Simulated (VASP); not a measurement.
# H3CCl in VASP: single point with r2SCAN+D3(BJ)

Aim: the single point of H3CCl with r2SCAN+D3(BJ).

All numbers are computed with VASP 6.6.1; they aren't measurements. Logs are shortened: lines on timing, memory, paths and dates and some standing lists are left out, and cuts for length are marked.

## Step 1: The cell of the first run

The cell holds a disordered packing, 30 atoms: a = 8.203 Å, b = 8.203 Å, c = 8.203 Å, α = 90.00°, β = 90.00°, γ = 90.00°.

## Step 2: Single point, r2SCAN+D3(BJ)

POSCAR reads:

```
H3CCl
1.0
    8.2031320000      0.0000000000      0.0000000000
    0.0000000000      8.2031320000      0.0000000000
    0.0000000000      0.0000000000      8.2031320000
C Cl H
6 6 18
Direct
    0.5456086773      0.2535007361      0.9470285252
    1.0029461918      0.5478882944      0.2614489198
    0.4618114154      0.7171529118      0.6236398488
    0.6575293437      0.9815275434      0.2592668264
    0.0621348041      0.1902444091      0.2505140719
    0.0493835769      0.8175535881      0.9112007463
    0.4507912344      0.3578876946      0.7899787545
    0.9991915283      0.5609320928      0.4599828456
    0.5788398870      0.7736435303      0.8215398704
    0.7147391996      1.0879503097      0.4481702842
    0.1042406730     -0.0290376895      0.3494397018
    0.2127967708      0.9498445228      0.9254392103
    0.6109130025      0.1525271079      0.8878072424
    0.6546889651      0.3192804895      0.9983260052
    0.4766472123      0.1983754498      1.0551213853
    0.9935229617      0.6778142787      0.2275472344
    1.1079426736      0.4853999667      0.2276935200
    0.9083359868      0.4693573138      0.2070184900
    0.5137549902      0.7340610879      0.5000163352
    0.4672117918      0.5812535992      0.6404992630
    0.3447951343      0.7866507573      0.6315514611
    0.5250311710      0.9889149656      0.2486489307
    0.6971849289      1.0707983243      0.1778832768
    0.6943933122      0.8611710747      0.2324721826
   -0.0159695102      0.2404447472      0.3580705516
    0.1620844331      0.2741148137      0.2410542705
   -0.0280990236      0.1814185119      0.1460173992
    0.0001584761      0.7897593261      0.7892473265
    0.0762513635      0.7000984502      0.9479915720
   -0.0282940711      0.8601836469      1.0231945554
```

INCAR.step1 reads:

```
  PREC = Accurate
  ENCUT = 580
  ISMEAR = -1
  SIGMA = 0.02
  LREAL = F
  LASPH = T
  NELM = 120
  NBANDS = 63
  GGA = PE
  ALGO = Normal
  EDIFF = 1E-5
  LWAVE = T
  LCHARG = F
  GGA_COMPAT = F
```

INCAR.step2 reads:

```
  PREC = Accurate
  ENCUT = 580
  EDIFF = 1E-6
  ISMEAR = -1
  SIGMA = 0.02
  LREAL = F
  LASPH = T
  NELM = 120
  ALGO = Normal
  ISIF = 2
  LWAVE = F
  LCHARG = F
  METAGGA = R2SCAN
  LMIXTAU = T
  IVDW = 12
  VDW_S6 = 1.0
  VDW_S8 = 0.78981345
  VDW_A1 = 0.49484001
  VDW_A2 = 5.73083694
  NBANDS = 63
  ISTART = 1
  GGA_COMPAT = F
```

KPOINTS reads:

```
regular mesh
0
Gamma
  1 1 1
```

Potentials or basis: VASP PAW PBE potentials, release 64 (C, Cl, H).

Run with:

```sh
> cat potpaw_PBE.64/C/POTCAR potpaw_PBE.64/Cl/POTCAR potpaw_PBE.64/H/POTCAR > POTCAR
> cp INCAR.step1 INCAR
> mpirun -np 1 vasp_gam > vasp.out
> cp INCAR.step2 INCAR
> mpirun -np 1 vasp_gam > vasp.out
```

OUTCAR:

```text
PREC = Accurate
   ENCUT = 580
   EDIFF = 1E-6
   ISMEAR = -1
   LREAL = F
   LASPH = T
   NELM = 120
   ISIF = 2
   METAGGA = R2SCAN
   IVDW = 12
   ISTART = 1
 IVDW          = 12

 ion  position               nearest neighbor table
   1  0.546  0.254  0.947-  13 1.10  14 1.13  15 1.14   7 1.73
   2  0.003  0.548  0.261-  17 1.04  18 1.10  16 1.10   8 1.63
   3  0.462  0.717  0.624-  19 1.11  21 1.12  20 1.12   9 1.94
   4  0.658  0.982  0.259-  23 1.04  24 1.06  22 1.09  10 1.84
   5  0.062  0.190  0.251-  26 1.07  27 1.13  25 1.17  11 2.00
   6  0.049  0.818  0.911-  29 1.03  28 1.10  30 1.17  12 1.73
   7  0.451  0.358  0.790-   1 1.73
   8  0.999  0.561  0.460-   2 1.63
   9  0.579  0.774  0.822-   3 1.94
  10  0.715  0.088  0.448-   4 1.84
  11  0.104  0.971  0.349-   5 2.00
  12  0.213  0.950  0.925-   6 1.73
[... 16 lines left out ...]
  29  0.076  0.700  0.948-   6 1.03
  30  0.972  0.860  0.023-   6 1.17

  LATTYP: Found a simple cubic cell.
 ALAT       =     8.2031320000

  Lattice vectors:

 A1 = (   8.2031320000,   0.0000000000,   0.0000000000)
 A2 = (   0.0000000000,   8.2031320000,   0.0000000000)
 A3 = (   0.0000000000,   0.0000000000,   8.2031320000)

Analysis of symmetry for initial positions (statically):
=====================================================================
 Subroutine PRICEL returns:
 Original cell was already a primitive cell.

 Routine SETGRP: Setting up the symmetry group for a
 simple cubic supercell.

 Subroutine GETGRP returns: Found  1 space group operations
 (whereof  1 operations were pure point group operations)
 out of a pool of 48 trial point group operations.

The static configuration has the point symmetry C_1 .

Analysis of symmetry for dynamics (positions and initial velocities):
=====================================================================
 Subroutine PRICEL returns:
 Original cell was already a primitive cell.

 Routine SETGRP: Setting up the symmetry group for a
 simple cubic supercell.

 Subroutine GETGRP returns: Found  1 space group operations
 (whereof  1 operations were pure point group operations)
 out of a pool of 48 trial point group operations.

The dynamic configuration has the point symmetry C_1 .

 Subroutine INISYM returns: Found  1 space group operations
 (whereof  1 operations are pure point group operations),
 and found     1 'primitive' translations

----------------------------------------------------------------------------------------

                                     Primitive cell

  volume of cell :     552.0000

  direct lattice vectors                    reciprocal lattice vectors
     8.203132000  0.000000000  0.000000000     0.121904658  0.000000000  0.000000000
     0.000000000  8.203132000  0.000000000     0.000000000  0.121904658  0.000000000
     0.000000000  0.000000000  8.203132000     0.000000000  0.000000000  0.121904658

  length of vectors
     8.203132000  8.203132000  8.203132000     0.121904658  0.121904658  0.121904658

  position of ions in fractional coordinates (direct lattice)
     0.545608677  0.253500736  0.947028525
     0.002946192  0.547888294  0.261448920
     0.461811415  0.717152912  0.623639849
     0.657529344  0.981527543  0.259266826
     0.062134804  0.190244409  0.250514072
     0.049383577  0.817553588  0.911200746
[... 22 lines left out ...]
     0.076251363  0.700098450  0.947991572
     0.971705929  0.860183647  0.023194555

  ion indices of the primitive-cell ions
   primitive index   ion index
                 1           1
                 2           2
                 3           3
                 4           4
                 5           5
                 6           6
[... 22 lines left out ...]
                29          29
                30          30

----------------------------------------------------------------------------------------

 KPOINTS: regular mesh

Automatic generation of k-mesh.
 Grid dimensions read from file:
 generate k-points for:    1    1    1

 Generating k-lattice:

  Cartesian coordinates                     Fractional coordinates (reciprocal lattice)
     0.121904658  0.000000000  0.000000000     1.000000000  0.000000000  0.000000000
     0.000000000  0.121904658  0.000000000     0.000000000  1.000000000  0.000000000
     0.000000000  0.000000000  0.121904658     0.000000000  0.000000000  1.000000000

  Length of vectors
     0.121904658  0.121904658  0.121904658

  Shift w.r.t. Gamma in fractional coordinates (k-lattice)
     0.000000000  0.000000000  0.000000000

 Subroutine IBZKPT returns following result:
 ===========================================

 Found      1 irreducible k-points:

 Following reciprocal coordinates:
            Coordinates               Weight
  0.000000  0.000000  0.000000      1.000000
   k-points           NKPTS =      1   k-points in BZ     NKDIM =      1   number of bands    NBANDS=     63
   number of dos      NEDOS =    301   number of ions     NIONS =     30
   total plane-waves  NPLWV = 262144
   dimension x,y,z NGX =    64 NGY =   64 NGZ =   64
   dimension x,y,z NGXF=   128 NGYF=  128 NGZF=  128
   ions per type =               6   6  18
   NGX,Y,Z   is equivalent  to a cutoff of  12.97, 12.97, 12.97 a.u.
   NGXF,Y,Z  is equivalent  to a cutoff of  25.94, 25.94, 25.94 a.u.
 SYSTEM =  unknown system
   PREC   = accura    normal or accurate (medium, high low for compatibility)
   ISTART =      1    job   : 0-new  1-cont  2-samecut
   ICHARG =      0    charge: 1-file 2-atom 10-const
   ISPIN  =      1    spin polarized calculation?
   LNONCOLLINEAR =      F non collinear calculations
   LSORBIT =      F    spin-orbit coupling
   LASPH  =      T    aspherical Exc in radial PAW
   ENCUT  =  580.0 eV  42.63 Ry    6.53 a.u.  16.11 16.11 16.11*2*pi/ulx,y,z
   NELM   =    120;   NELMIN=  2; NELMDL=  0     # of ELM steps
   EDIFF  = 0.1E-05   stopping-criterion for ELM
   LREAL  =      F    real-space projection
   EDIFFG = 0.1E-04   stopping-criterion for IOM
   NSW    =      0    number of steps for IOM
   IBRION =     -1    ionic relax: 0-MD 1-quasi-New 2-CG
   NFREE  =      0    steps in history (QN), initial steepest desc. (CG)
   ISIF   =      2    stress and relaxation
   ISYM   =      2    0-nonsym 1-usesym 2-fastsym
   POTIM  = 0.5000    time-step for ionic-motion
   TEBEG  =    0.0;   TEEND  =   0.0 temperature during run
   PSTRESS=    0.0 pullay stress
   NELECT =      84.0000    total number of electrons
   NUPDOWN=      -1.0000    fix difference up-down
   EMIN   =  10.00;   EMAX   =-10.00  energy-range for DOS
   EFERMI =   0.00;   METHOD = LEGACY
   ISMEAR =    -1;   SIGMA  =   0.02  broadening in eV -4-tet -1-fermi 0-gaus
   EFERMI_NEDOS =   21; number of points for ismear=-14 and -15
   IALGO  =     38    algorithm
   IMIX   =      4    mixing-type and parameters
     AMIX     =   0.40;   BMIX     =  1.00
     AMIX_MAG =   1.60;   BMIX_MAG =  1.00
  volume/ion in A,a.u.               =      18.40       124.17
  Fermi-wavevector in a.u.,A,eV,Ry     =   0.874020  1.651659 10.393649  0.763912
  Thomas-Fermi vector in A             =   1.993493
   LORBIT       =      0    0 simple, 1 ext, 2 COOP (PROOUT), +10 PAW based schemes
   METAGGA = R2SCAN    functional components
   LHFCALC =     F    Hartree Fock is set to
   AEXX    =    0.0000 exact exchange contribution
   IVDW    =    12    specifies the selected vdW correction
   LEPSILON=     F    determine dielectric tensor
   LRPA    =     F    only Hartree local field effects (RPA)
 non-spin polarized calculation
  energy-cutoff  :      580.00
  volume of cell :      552.00
 maximum number of plane-waves:      8731
   NGX = 33   NGY = 33   NGZ = 33

 number of electron      84.0000007 magnetization

 Free energy of the ion-electron system (eV)
  ---------------------------------------------------
  ext. energy  EPLUGINS =         0.00000000
  ---------------------------------------------------
  free energy    TOTEN  =      -162.54741297 eV

  energy without entropy =     -162.54741297  energy(sigma->0) =     -162.54741297

 E-fermi :  -3.0678     XC(G=0):  -5.9107

 val. band max:       -3.6136821981   @ k =   0.0000   0.0000   0.0000
 cond. band min:       1.1202274433   @ k =   0.0000   0.0000   0.0000
 fundamental gap:      4.7339096415
 Fermi energy:        -3.0677855909

 k-point     1 :       0.0000    0.0000    0.0000
  band No.  band energies     occupation
      1     -20.4541      2.00000
      2     -19.4696      2.00000
      3     -19.2814      2.00000
      4     -18.9242      2.00000
      5     -18.1156      2.00000
      6     -18.0070      2.00000
[... 46 lines left out ...]
     53       4.5622      0.00000
     54       4.7725      0.00000
 [bands above 54 left out]

------------------------ aborting loop because EDIFF is reached ----------------------------------------

 Edisp (eV)   -0.64397

 E8    (eV) :    -0.1257

  FORCE on cell =-STRESS in cart. coord.  units (eV):
  Direction    XX          YY          ZZ          XY          YZ          ZX
  --------------------------------------------------------------------------------------
  -------------------------------------------------------------------------------------
  Total       1.43959    -3.92087    -3.48352    -0.07083    -4.55335    -3.67079
  in kB       4.17841   -11.38030   -10.11089    -0.20559   -13.21608   -10.65445
  external pressure =       -5.77 kB  Pullay stress =        0.00 kB

 VOLUME and BASIS-vectors are now :
 -----------------------------------------------------------------------------
  energy-cutoff  :      580.00
  volume of cell :      552.00
      direct lattice vectors                 reciprocal lattice vectors
     8.203132000  0.000000000  0.000000000     0.121904658  0.000000000  0.000000000
     0.000000000  8.203132000  0.000000000     0.000000000  0.121904658  0.000000000
     0.000000000  0.000000000  8.203132000     0.000000000  0.000000000  0.121904658

 POSITION                                       TOTAL-FORCE (eV/Angst)
 -----------------------------------------------------------------------------------
      4.47570      2.07950      7.76860         2.273311     -1.549710      1.517995
      0.02417      4.49440      2.14470        -1.526074      0.907290     -3.069585
      3.78830      5.88290      5.11580         0.097372     -0.819111      0.799572
      5.39380      8.05160      2.12680        -1.657523      1.801853      1.168808
      0.50970      1.56060      2.05500        -3.344657     -0.924481      2.705687
      0.40510      6.70650      7.47470        -2.130433      0.928612      1.722926
[... 22 lines left out ...]
      0.62550      5.74300      7.77650         1.430796     -2.040871      0.883071
      7.97103      7.05620      0.19027         0.050499     -0.510368     -2.434580
 -----------------------------------------------------------------------------------
    total drift:                                0.000929      0.002267     -0.000196

  FREE ENERGIE OF THE ION-ELECTRON SYSTEM (eV)
  ---------------------------------------------------
  free  energy   TOTEN  =      -163.1913877514 eV

  energy  without entropy=     -163.1913877514  energy(sigma->0) =     -163.19138775
```

Run time: 4.6 min. Hardware: 1 thread of Intel Xeon (Emerald Rapids), shared host; peak memory 0.62 GiB.

What came out:

```
Free energy                : -163.1914 eV
Pressure                   : -0.6 GPa
Largest force              : 4.755 eV/Å
Dispersion energy per atom : -0.021 eV
```

Forces on the atoms (eV/Å):
```
C    2.273 -1.550  1.518
C   -1.526  0.907 -3.070
C    0.097 -0.819  0.800
C   -1.658  1.802  1.169
C   -3.345 -0.924  2.706
C   -2.130  0.929  1.723
Cl  -0.684  0.021  0.435
Cl  -0.361 -0.324  4.731
Cl  -0.398 -0.061 -2.095
Cl  -0.440 -1.178 -0.347
Cl  -0.058  2.265 -1.488
Cl   0.913  0.367 -0.658
H   -0.531 -0.229  0.101
H   -1.184  0.296 -0.284
H   -0.003  1.046 -1.584
H    0.286 -0.748 -1.033
H    1.936  0.059 -0.915
H   -0.379  0.653  0.354
H    0.721  0.819  1.004
H   -0.938  1.426 -0.132
H    0.750 -0.933  0.220
H   -0.055 -0.248  0.429
H    0.899  0.521 -1.610
H    0.972 -0.966  0.484
H    1.159 -0.783 -1.499
H    0.990 -0.787 -0.439
H    1.560 -0.386  0.723
H   -0.347  1.380  0.308
H    1.431 -2.041  0.883
H    0.050 -0.510 -2.435
```

Stress tensor (GPa, compression positive):
```
 0.42 -0.02 -1.07
-0.02 -1.14 -1.32
-1.07 -1.32 -1.01
```

Caveat: the k points lie up to 0.77 Å⁻¹ apart; the atoms stand as in a frame of molecular dynamics; the PAW data sets were made with another functional, which shifts forces and pressure a little.
